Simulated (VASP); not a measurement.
**GdTiO: single point with PBE**

The system is GdTiO.

```xyz
3
Lattice="3.3547 0.0000 0.0000 -1.6774 2.9053 0.0000 0.0000 0.0000 6.0346" Properties=species:S:1:pos:R:3 pbc="T T T"
Gd    0.0000    0.0000    0.0000
Ti    1.6774    0.9684    3.0173
O     0.0000    1.9368    3.0173
```

The cell was generated, and may not be a known phase.

```json
{
  "Program": "VASP 6.6.1",
  "Task": "single point",
  "Functional": "PBE",
  "Potentials or basis": "VASP PAW PBE potentials, release 64 (Gd, Ti_sv, O)",
  "Cutoff": "520 eV",
  "k mesh": "18 × 18 × 8",
  "Occupations": "gaussian, width 0.1 eV",
  "Spin": "collinear spin, ferromagnetic start",
  "Starting moments": "[8.01, 0.16, 0.0] μB"
}
```

```yaml
Pressure: 0.3 GPa
Net_moment: 7.63 μB per cell
Site_moments: Gd +6.97; Ti +0.05; O +0.01 μB
Valence_electrons_inside_the_program's_atomic_spheres: Gd 15.26; Ti 10.29; O 5.04
```

Stress tensor (GPa, compression positive):
```
 0.43  0.00  0.00
 0.00  0.43  0.00
 0.00  0.00 -0.01
```

Levels at points of the mesh, in eV from the Fermi level:
Spin up:
```
           k point  band 19  band 20  band 21  band 22  band 23  band 24  band 25  band 26
(0.00, 0.00, 0.00)    -4.68    -4.46    -1.08     0.87     0.87     1.43     1.64     1.64
(0.50, 0.00, 0.00)    -4.74    -2.18    -0.55    -0.44     0.31     0.31     1.00     2.09
(0.00, 0.00, 0.50)    -4.68    -3.12    -1.53     0.73     0.73     0.80     1.59     1.87
(0.50, 0.00, 0.50)    -4.73    -1.93    -1.71     0.06     0.07     0.55     1.96     2.17
```
Spin down:
| k point | band 10 | band 11 | band 12 | band 13 | band 14 | band 15 | band 16 | band 17 | band 18 | band 19 |
| --- | --- | --- | --- | --- | --- | --- | --- | --- | --- | --- |
| (0.00, 0.00, 0.00) | -6.90 | -6.90 | -5.63 | -3.76 | -0.30 | 0.27 | 0.41 | 0.50 | 0.50 | 0.68 |
| (0.50, 0.00, 0.00) | -6.94 | -5.95 | -5.62 | -1.44 | -0.07 | 0.05 | 0.30 | 0.48 | 0.49 | 0.49 |
| (0.00, 0.00, 0.50) | -6.90 | -6.90 | -6.07 | -2.29 | -1.27 | 0.26 | 0.45 | 0.56 | 0.56 | 0.64 |
| (0.50, 0.00, 0.50) | -6.89 | -5.92 | -5.63 | -1.30 | -1.02 | 0.15 | 0.43 | 0.43 | 0.48 | 0.50 |

Run time: 40 min on 1 thread of Oxide Virtual Turin-like Processor, with other jobs on the host, peak memory 0.61 GiB.

Caveat: spin-orbit coupling is left out, which moves the levels of the heavy elements; a cell with one magnetic atom can't hold antiferromagnetic order, which such compounds often take; semilocal functionals describe open f shells poorly, which spoils levels, moments and volumes. The state reached can hang on the start; a lower one may exist.
